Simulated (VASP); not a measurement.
## Sr: single point with PBEsol

Sr:

```
Sr
1.0
     3.37415    0.00000    0.00000
    -1.68707    2.92210    0.00000
     0.00000    0.00000    5.45127
Sr
2
Direct
  0.33333 0.66667 0.25000
  0.66667 0.33333 0.75000
```

This isn't the form of Sr at room conditions, which is fcc.

| Item | Value |
| --- | --- |
| Program | VASP 6.6.1 |
| Task | single point |
| Functional | PBEsol |
| Potentials or basis | VASP PAW PBE potentials, release 64 (Sr_sv) |
| Cutoff | 500 eV |
| k mesh | 7 × 7 × 4 |
| Occupations | fermi-dirac, width 0.1 eV |
| Spin | no spin polarisation |

```
Pressure               : 20.2 GPa
Band gap on the k mesh : zero (bands 10 and 11 overlap by 0.77 eV)
```

Levels at points of the mesh, in eV from the Fermi level:
| k point | band 7 | band 8 | band 9 | band 10 | band 11 | band 12 | band 13 | band 14 |
| --- | --- | --- | --- | --- | --- | --- | --- | --- |
| (0.00, 0.00, 0.00) | -16.70 | -16.68 | -4.01 | -1.50 | 2.82 | 3.04 | 3.04 | 3.19 |
| (0.00, 0.00, 0.50) | -16.82 | -16.82 | -2.24 | -2.24 | 1.91 | 1.91 | 3.01 | 3.01 |

Wall time 21 s on 1 thread of Intel Xeon 8481C, with other jobs on the host, peak memory 0.18 GiB.

Caveat: the cell stands under pressure; the PAW data sets were made with another functional, which shifts forces and pressure a little.
